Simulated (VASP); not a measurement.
# Ga3S2 (P-6m2) in VASP: notebook, part 2 of 2

VASP 6.6.1.

### Step 3. Relaxation of cell and atoms, PBE

This run uses another cell than the first one, of 18.77 Å³/atom.

The input, INCAR:

```
PREC = Accurate ; ENCUT = 600
EDIFF = 1E-6 ; ISMEAR = 0
SIGMA = 0.1 ; LREAL = F
LASPH = T ; NELM = 80
ALGO = Normal ; ISIF = 3
LWAVE = F ; LCHARG = F
GGA = PE ; IBRION = 2
NSW = 90 ; EDIFFG = -0.04
```

The input, KPOINTS:

```
Automatic mesh
0
Gamma
  6 6 4
```

The input, POSCAR:

```
Ga3S2
1.0
    4.4375904500      0.0000000000      0.0000000000
   -2.2187952200      3.8430660600      0.0000000000
    0.0000000000      0.0000000000      5.5041394600
Ga S
3 2
Direct
    0.6666666700      0.3333333300      0.2422697800
    0.6666666700      0.3333333300      0.7577302200
    0.0000000000      0.0000000000      0.5000000000
    0.0000000000      0.0000000000      0.0000000000
    0.3333333300      0.6666666700      0.5000000000
```

Potentials or basis: VASP PAW PBE potentials, release 64 (Ga_d, S).

The run is started by

```
> cat potpaw_PBE.64/Ga_d/POTCAR potpaw_PBE.64/S/POTCAR > POTCAR
> mpirun -np 1 vasp_std > vasp.out
```

OUTCAR:

```text
PREC = Accurate
   ENCUT = 600
   EDIFF = 1E-6
   ISMEAR = 0
   LREAL = F
   LASPH = T
   NELM = 80
   ISIF = 3
   GGA = PE
   IBRION = 2
   NSW = 90
   EDIFFG = -0.04

 ion  position               nearest neighbor table
   1  0.667  0.333  0.242-   2 2.67   2 2.84
   2  0.667  0.333  0.758-   1 2.67   1 2.84
   3  0.000  0.000  0.500-   5 2.56   5 2.56   5 2.56   4 2.75   4 2.75
   4  0.000  0.000  0.000-   3 2.75   3 2.75
   5  0.333  0.667  0.500-   3 2.56   3 2.56   3 2.56

  LATTYP: Found a hexagonal cell.
 ALAT       =     4.4375904500
 C/A-ratio  =     1.2403441737

  Lattice vectors:

 A1 = (   4.4375904500,   0.0000000000,   0.0000000000)
 A2 = (  -2.2187952200,   3.8430660600,   0.0000000000)
 A3 = (   0.0000000000,   0.0000000000,   5.5041394600)

Analysis of symmetry for initial positions (statically):
=====================================================================
 Subroutine PRICEL returns:
 Original cell was already a primitive cell.

 Routine SETGRP: Setting up the symmetry group for a
 hexagonal supercell.

 Subroutine GETGRP returns: Found 12 space group operations
 (whereof 12 operations were pure point group operations)
 out of a pool of 24 trial point group operations.

The static configuration has the point symmetry D_3h.

Analysis of symmetry for dynamics (positions and initial velocities):
=====================================================================
 Subroutine PRICEL returns:
 Original cell was already a primitive cell.

 Routine SETGRP: Setting up the symmetry group for a
 hexagonal supercell.

 Subroutine GETGRP returns: Found 12 space group operations
 (whereof 12 operations were pure point group operations)
 out of a pool of 24 trial point group operations.

The dynamic configuration has the point symmetry D_3h.

 Subroutine INISYM returns: Found 12 space group operations
 (whereof 12 operations are pure point group operations),
 and found     1 'primitive' translations

[... 111 lines left out ...]
   ISMEAR =     0;   SIGMA  =   0.10  broadening in eV -4-tet -1-fermi 0-gaus
   EFERMI_NEDOS =   21; number of points for ismear=-14 and -15
   IALGO  =     38    algorithm
   IMIX   =      4    mixing-type and parameters
     AMIX     =   0.40;   BMIX     =  1.00
     AMIX_MAG =   1.60;   BMIX_MAG =  1.00
  volume/ion in A,a.u.               =      18.77       126.69
  Fermi-wavevector in a.u.,A,eV,Ry     =   1.335857  2.524404 24.279796  1.784515
  Thomas-Fermi vector in A             =   2.464529
   LORBIT       =      0    0 simple, 1 ext, 2 COOP (PROOUT), +10 PAW based schemes
   GGA     = PE    functional components
   LHFCALC =     F    Hartree Fock is set to
   AEXX    =    0.0000 exact exchange contribution
   IVDW    =     0    specifies the selected vdW correction
   LEPSILON=     F    determine dielectric tensor
   LRPA    =     F    only Hartree local field effects (RPA)
 conjugate gradient relaxation of ions
 non-spin polarized calculation
 Gauss-broadening in eV      SIGMA  =   0.10
  energy-cutoff  :      600.00
  volume of cell :       93.87
 maximum number of plane-waves:      3178
 NGX is ok and might be reduce to    36

--------------------------------------- Ionic step        1  -------------------------------------------

 number of electron      51.0000023 magnetization

 Free energy of the ion-electron system (eV)
  ---------------------------------------------------
  ext. energy  EPLUGINS =         0.00000000
  ---------------------------------------------------
  free energy    TOTEN  =       -16.93955548 eV

  energy without entropy =      -16.92437549  energy(sigma->0) =      -16.93196549

------------------------ aborting loop because EDIFF is reached ----------------------------------------

  FORCE on cell =-STRESS in cart. coord.  units (eV):
  Direction    XX          YY          ZZ          XY          YZ          ZX
  --------------------------------------------------------------------------------------
  -------------------------------------------------------------------------------------
  Total        2.8031448      2.8031448      3.7490191      0.0000000      0.0000000      0.0000000
  in kB       47.8455573     47.8455573     63.9902395      0.0000001      0.0000000      0.0000000
  external PRESSURE =      53.2271181 kB  Pullay stress =       0.0000000 kB
[... 1501 lines left out ...]
     29       6.9294      0.00000
     30       8.7306      0.00000

[... ionic steps 4 to 14 ...]

--------------------------------------- Ionic step       15  -------------------------------------------

 number of electron      50.9999968 magnetization

------------------------ aborting loop because EDIFF is reached ----------------------------------------
[... 73 lines left out ...]
--------------------------------------- Ionic step       17  -------------------------------------------

 number of electron      50.9999969 magnetization

 Free energy of the ion-electron system (eV)
  ---------------------------------------------------
  ext. energy  EPLUGINS =         0.00000000
  ---------------------------------------------------
  free energy    TOTEN  =       -17.29831766 eV

  energy without entropy =      -17.29292844  energy(sigma->0) =      -17.29562305

 E-fermi :   4.2574     XC(G=0):  -9.7542

 val. band max:        4.1902216504   @ k =   0.0000   0.0000   0.5000
 cond. band min:       4.2848602133   @ k =   0.3333   0.3333   0.0000
 fundamental gap:      0.0946385629
 Fermi energy:         4.2574351879
[... 723 lines left out ...]
  FREE ENERGIE OF THE ION-ELECTRON SYSTEM (eV)
  ---------------------------------------------------
  free  energy   TOTEN  =       -17.2983176591 eV

  energy  without entropy=      -17.2929284362  energy(sigma->0) =      -17.29562305

 reached required accuracy - stopping structural energy minimisation
```

CONTCAR:

```text
Ga3S2
   1.00000000000000
     4.3265787851446662   -0.0000000001869715   -0.0000000000000000
    -2.1632893878593364    3.7469271383282954   -0.0000000000000000
    -0.0000000000000000    0.0000000000000000    6.7861372539654932
  Ga              S
     3     2
Direct
     0.6666666699999979    0.3333333300000021    0.2076208223016696
     0.6666666699999979    0.3333333300000021    0.7923791776983307
     0.0000000000000000    0.0000000000000000    0.5000000000000000
     0.0000000000000000    0.0000000000000000    1.0000000000000000
     0.3333333300000021    0.6666666699999979    0.5000000000000000

  0.00000000E+00  0.00000000E+00  0.00000000E+00
  0.00000000E+00  0.00000000E+00  0.00000000E+00
  0.00000000E+00  0.00000000E+00  0.00000000E+00
  0.00000000E+00  0.00000000E+00  0.00000000E+00
  0.00000000E+00  0.00000000E+00  0.00000000E+00
```

Wall time 9.2 min (1 thread of Intel Xeon Platinum 8488C (Sapphire Rapids), shared host); peak memory 0.27 GiB.

Results:

```
Free energy                           : -17.2983 eV
Relaxed volume                        : 22.00 Å³/atom
Relaxed cell                          : a = 4.327 Å, b = 4.327 Å, c = 6.786 Å, α = 90.00°, β = 90.00°, γ = 120.00°
Space group after relaxing (to 0.1 Å) : P-6m2 (No. 187)
Energy gained by relaxing             : 71.8 meV/atom
Ionic steps                           : 17
Pressure after relaxing               : 0.0 GPa
Largest force after relaxing          : 0.027 eV/Å
Band gap on the k mesh                : zero (an odd number of electrons rules out a gap without spin polarisation)
```

Forces on the atoms (eV/Å):
```
Ga   0.000  0.000  0.027
Ga   0.000  0.000 -0.027
Ga   0.000  0.000  0.000
S    0.000  0.000  0.000
S    0.000  0.000  0.000
```

The path:
```csv
step,energy change (eV),largest force (eV/Å),pressure (GPa),volume (Å³)
1,0.0000,0.7234,5.32,93.87
2,-0.1874,0.4150,0.29,102.60
3,-0.1936,0.3558,-0.61,104.89
4,-0.2279,0.2411,-0.38,104.67
5,-0.2930,0.0923,0.76,103.88
6,-0.1971,0.9636,3.99,101.73
7,-0.2969,0.3139,1.37,103.45
8,-0.3203,0.2696,0.96,104.99
9,-0.3527,0.1591,-0.17,109.47
10,-0.3540,0.1354,-0.32,110.41
11,-0.3541,0.1241,-0.39,110.83
12,-0.3579,0.0791,-0.08,110.14
13,-0.3584,0.0596,0.10,109.84
14,-0.3584,0.0578,0.09,109.82
15,-0.3584,0.0542,0.13,109.76
16,-0.3584,0.0559,0.10,109.79
17,-0.3588,0.0271,0.01,110.01
```

Final structure:
```yaml
crystal:
  lattice:
    - [4.32658, 0.00000, 0.00000]
    - [-2.16329, 3.74693, 0.00000]
    - [0.00000, 0.00000, 6.78614]
  atoms:
    - { symbol: Ga, position: [0.66667, 0.33333, 0.20762] }
    - { symbol: Ga, position: [0.66667, 0.33333, 0.79238] }
    - { symbol: Ga, position: [0.00000, 0.00000, 0.50000] }
    - { symbol: S, position: [0.00000, 0.00000, 0.00000] }
    - { symbol: S, position: [0.33333, 0.66667, 0.50000] }
```

Levels at points of the mesh, in eV from the Fermi level:
```
           k point  band 22  band 23  band 24  band 25  band 26  band 27  band 28  band 29  band 30
(0.00, 0.00, 0.00)    -2.91    -2.28    -2.28    -2.06     0.78     1.46     1.46     2.16     3.86
(0.50, 0.00, 0.00)    -4.01    -2.65    -2.17    -1.53    -0.36     2.24     2.43     2.54     3.76
(0.00, 0.00, 0.50)    -2.33    -2.25    -2.24    -2.24    -0.07     1.28     1.28     1.66     2.93
(0.50, 0.00, 0.50)    -3.23    -2.91    -2.84    -1.55     0.50     0.98     2.42     3.47     3.47
```

Caveat: the volume moved by over 15 % at a fixed basis, so the end points are rough.

### Step 4. Relaxation of cell and atoms, PBE

The input, INCAR:

```
PREC     = Accurate       # precision mode
ENCUT    = 600            # plane-wave cutoff, eV
EDIFF    = 1E-7           # SCF threshold, eV
ISMEAR   = 0              # smearing method
SIGMA    = 0.1            # smearing width, eV
LREAL    = False          # projectors in reciprocal space
LASPH    = True           # aspherical terms in the spheres
NELM     = 80             # most SCF steps
ALGO     = Normal         # electronic algorithm
ISIF     = 3              # what is computed and relaxed
LWAVE    = False          # write WAVECAR
LCHARG   = False          # write CHGCAR
GGA      = PE             # functional
IBRION   = 2              # ionic algorithm
NSW      = 100            # ionic steps
EDIFFG   = -0.01          # ionic threshold
```

The input, KPOINTS:

```
Automatic mesh
0
Gamma
  12 12 6
```

The input, POSCAR:

```
Ga3S2
1.0
    4.3362258007      0.0000000000      0.0000000000
   -2.1681129003      3.7552816999      0.0000000000
    0.0000000000      0.0000000000      6.7560718513
Ga S
3 2
Direct
    0.6666666667      0.3333333333      0.2093994169
    0.6666666667      0.3333333333      0.7906005831
    0.0000000000      0.0000000000      0.5000000000
    0.0000000000      0.0000000000      0.0000000000
    0.3333333333      0.6666666667      0.5000000000
```

The run is started by

```
> cat potpaw_PBE.64/Ga_d/POTCAR potpaw_PBE.64/S/POTCAR > POTCAR
> mpirun -np 1 vasp_std > vasp.out
```

Wall time 9.9 min (1 thread of Intel Xeon Platinum 8488C (Sapphire Rapids), shared host); peak memory 0.43 GiB.

The run converged. Its results:

- Free energy: -17.2884 eV
- Relaxed volume: 21.93 Å³/atom
- Relaxed cell: a = 4.340 Å, b = 4.340 Å, c = 6.723 Å, α = 90.00°, β = 90.00°, γ = 120.00°
- Space group after relaxing (to 0.1 Å): P-6m2 (No. 187)
- Energy gained by relaxing: 0.3 meV/atom
- Ionic steps: 4
- Pressure after relaxing: 0.0 GPa
- Largest force after relaxing: 0.005 eV/Å
- Band gap on the k mesh: zero (an odd number of electrons rules out a gap without spin polarisation)

Forces on the atoms (eV/Å):
```
Ga   0.000  0.000  0.005
Ga   0.000  0.000 -0.005
Ga   0.000  0.000  0.000
S    0.000  0.000  0.000
S    0.000  0.000  0.000
```

The path:
| step | energy change (eV) | largest force (eV/Å) | pressure (GPa) | volume (Å³) |
| --- | --- | --- | --- | --- |
| 1 | 0.0000 | 0.0771 | -0.09 | 110.01 |
| 2 | -0.0007 | 0.0516 | -0.03 | 109.81 |
| 3 | -0.0012 | 0.0038 | 0.10 | 109.43 |
| 4 | -0.0013 | 0.0053 | 0.01 | 109.67 |

Final structure:
```yaml
crystal:
  lattice:
    - [4.34019, 0.00000, 0.00000]
    - [-2.17010, 3.75871, 0.00000]
    - [0.00000, 0.00000, 6.72286]
  atoms:
    - { symbol: Ga, position: [0.66667, 0.33333, 0.20763] }
    - { symbol: Ga, position: [0.66667, 0.33333, 0.79237] }
    - { symbol: Ga, position: [0.00000, 0.00000, 0.50000] }
    - { symbol: S, position: [0.00000, 0.00000, 0.00000] }
    - { symbol: S, position: [0.33333, 0.66667, 0.50000] }
```

Levels at points of the mesh, in eV from the Fermi level:
```csv
k point,band 23,band 24,band 25,band 26,band 27,band 28
"(0.00, 0.00, 0.00)",-2.22,-2.22,-1.92,0.85,1.50,1.50
"(0.50, 0.00, 0.00)",-2.56,-2.12,-1.44,-0.29,2.30,2.50
"(0.00, 0.00, 0.50)",-2.19,-2.17,-2.17,-0.04,1.31,1.31
"(0.50, 0.00, 0.50)",-2.84,-2.72,-1.43,0.62,1.05,2.52
```

### Step 5. Summary

```tsv
task	cell	k mesh	cutoff (eV)	gap on the mesh (eV)	pressure (GPa)	relaxed volume (Å³/atom)	largest force (eV/Å)
single point	a = 4.336, b = 4.336, c = 6.750 Å, angles 90.0, 90.0, 120.0°, 5 atoms, atomic positions A	12 × 12 × 6	520	none	0.0	-	-
relaxation of cell and atoms	relaxed from a = 4.438, b = 4.438, c = 5.504 Å, angles 90.0, 90.0, 120.0°, 5 atoms, atomic positions B	6 × 6 × 4	600	none	0.0	22.00	0.03
relaxation of cell and atoms	relaxed from a = 4.336, b = 4.336, c = 6.756 Å, angles 90.0, 90.0, 120.0°, 5 atoms, atomic positions C	12 × 12 × 6	600	none	0.0	21.93	0.01
```

Alike in all rows: level PBE; potentials or basis VASP PAW PBE potentials, release 64 (Ga_d, S); no spin polarisation; smearing gaussian 0.1 eV.

Caveats: the volume moved by over 15 % at a fixed basis, so the end points are rough (at least some runs).

Absolute energies hang on the potentials; compare differences alone.

The gap in the log of VASP goes by the Fermi energy; the results here count the filled bands.